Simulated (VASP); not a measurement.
Runs of VASP 6.6.1 on BaTe. The structure is that of space group P6_3/mmc (No. 194), or close to it. The cells are those of the table. 

```tsv
level	cell	gap on the mesh (eV)	pressure (GPa)
PBE	a = 6.089, b = 6.089, c = 7.141 Å, angles 90.0, 90.0, 120.0°, 4 atoms	(a)	-0.9
PBE	a = 5.972, b = 5.972, c = 7.004 Å, angles 90.0, 90.0, 120.0°, 4 atoms	1.89	(c)
PBE	a = 5.850, b = 5.850, c = 6.861 Å, angles 90.0, 90.0, 120.0°, 4 atoms	1.77	1.9
r2SCAN	a = 5.850, b = 5.850, c = 6.861 Å, angles 90.0, 90.0, 120.0°, 4 atoms	(b)	1.9
PBE	a = 5.912, b = 5.912, c = 6.933 Å, angles 90.0, 90.0, 120.0°, 4 atoms	1.83	1.0
r2SCAN	a = 5.912, b = 5.912, c = 6.933 Å, angles 90.0, 90.0, 120.0°, 4 atoms	2.18	1.0
PBE	a = 6.031, b = 6.031, c = 7.073 Å, angles 90.0, 90.0, 120.0°, 4 atoms	1.94	-0.4
```

Alike in all rows: task single point; potentials or basis VASP PAW PBE potentials, release 64 (Ba_sv, Te); no spin polarisation; k mesh 6 × 6 × 4; cutoff (eV) 520; smearing gaussian 0.01 eV.

**Question.** Fill in the values left out.

**Answer.** (a) 1.98; (b) 2.12; (c) 0.2.

Caveats: the structure was generated, so it needn't be the stable form of BaTe; spin-orbit coupling is left out, which moves the levels of the heavy elements; the PAW data sets were made with another functional, which shifts forces and pressure a little (at least some runs).

A k mesh can miss the band edges, and the runs leave out spin-orbit coupling on Ba, Te.

Wall times with 4 atoms in the input: PBE single point (5 runs), 1.9 to 2.4 min each; r2SCAN single point (2 runs), 6.4 to 6.6 min each. They ran on one MPI rank of Intel Xeon Platinum 8488C (Sapphire Rapids). Launch command: `mpirun -np 1 vasp_std > vasp.out`. Each time covers all that its run computed. The hosts were shared with other jobs, which can slow a run.
